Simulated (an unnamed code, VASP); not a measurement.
**SiO2: VASP beside the unnamed code**

Contents of INCAR:

```
SYSTEM = SiO2
PREC = Accurate
ENCUT = 520
EDIFF = 1E-7
ISMEAR = 0
SIGMA = 0.01
LREAL = .False.
LASPH = .True.
NELM = 120
ALGO = Normal
ISIF = 2
LWAVE = .False.
LCHARG = .False.
GGA = CA
IBRION = 2
NSW = 80
EDIFFG = -0.002
GGA_COMPAT = .False.
NELMIN = 4
```

File KPOINTS:

```
Automatic mesh
0
Gamma
  5 5 4
  0 0 0
```

Contents of POSCAR:

```
SiO2
1.0
    4.9293700000      0.0000000000      0.0000000000
   -2.4646850000      4.2689596000      0.0000000000
    0.0000000000      0.0000000000      5.4763100000
Si O
3 6
Direct
    0.4697300000      0.0000000000      0.6666666667
    0.0000000000      0.4697300000      0.3333333333
    0.5302700000      0.5302700000      0.0000000000
    0.4135400000      0.2675800000      0.7855800000
    0.7324200000      0.1459600000      0.4522466667
    0.8540400000      0.5864600000      0.1189133333
    0.2675800000      0.4135400000      0.2144200000
    0.1459600000      0.7324200000      0.5477533333
    0.5864600000      0.8540400000      0.8810866667
```

Input for the unnamed code:

```yaml
crystal:
  lattice:
    - [4.92937, 0.0, 0.0]
    - [-2.464685, 4.2689596, 0.0]
    - [0.0, 0.0, 5.47631]
  atoms:
    - { symbol: Si, position: [0.46973, 0.0, 0.6666666667] }
    - { symbol: Si, position: [0.0, 0.46973, 0.3333333333] }
    - { symbol: Si, position: [0.53027, 0.53027, 0.0] }
    - { symbol: O, position: [0.41354, 0.26758, 0.78558] }
    - { symbol: O, position: [0.73242, 0.14596, 0.4522466667] }
    - { symbol: O, position: [0.85404, 0.58646, 0.1189133333] }
    - { symbol: O, position: [0.26758, 0.41354, 0.21442] }
    - { symbol: O, position: [0.14596, 0.73242, 0.5477533333] }
    - { symbol: O, position: [0.58646, 0.85404, 0.8810866667] }
scf:
  occupations: { method: fixed }
output:
  forces: true
  stress: true
  eigenvalues: true
kpoints:
  mp_grid: { grid: [5, 5, 4] }
hamiltonian:
  xc: lda
relax:
  f_tol: 0.002
  max_steps: 60
```

Alike in both runs: task relaxation of the atoms; functional LDA; k mesh 5 × 5 × 4; no spin polarisation.

|  | VASP | unnamed code |
| --- | --- | --- |
| version | VASP 6.6.1 | unnamed code |
| potentials or method | VASP PAW LDA potentials, release 64 (Si, O) | scalar-relativistic, plane waves, PAW |
| plane-wave cutoff (eV) | 520 | 420 |
| occupations | gaussian, width 0.01 eV | fixed |
| valence electrons in the cell | 48 | 48 |

```csv
,VASP,unnamed code,unnamed code less VASP
"gap on the k mesh at the Fermi level, each at its own relaxed structure (eV)",5.69,5.69,+0.007
```

LDA's correlation is that of Perdew and Zunger in VASP and of Perdew and Wang (1992) in the unnamed code. The unnamed code's warnings: stress scf threshold loose.

Cost of the runs:

|  | VASP | unnamed code |
| --- | --- | --- |
| wall time | not given | 5.1 s |
| run on | 1 core | 4 threads |
| processor | Intel Xeon 8259CL | Intel Xeon Platinum 8488C (Sapphire Rapids) |
| launch command | `mpirun -np 1 vasp_std > vasp.out` | `dft run input.yaml --threads 4 --pin off --max-ram 16384MiB --backend cpu --events-out ev --progress --plain --runs-dir out` |

Each run was timed once on a host shared with other jobs, which can slow it. The unnamed code's time covers its whole relaxation, of 5 steps. The unnamed code was a development build. These times show the scale of the cost.
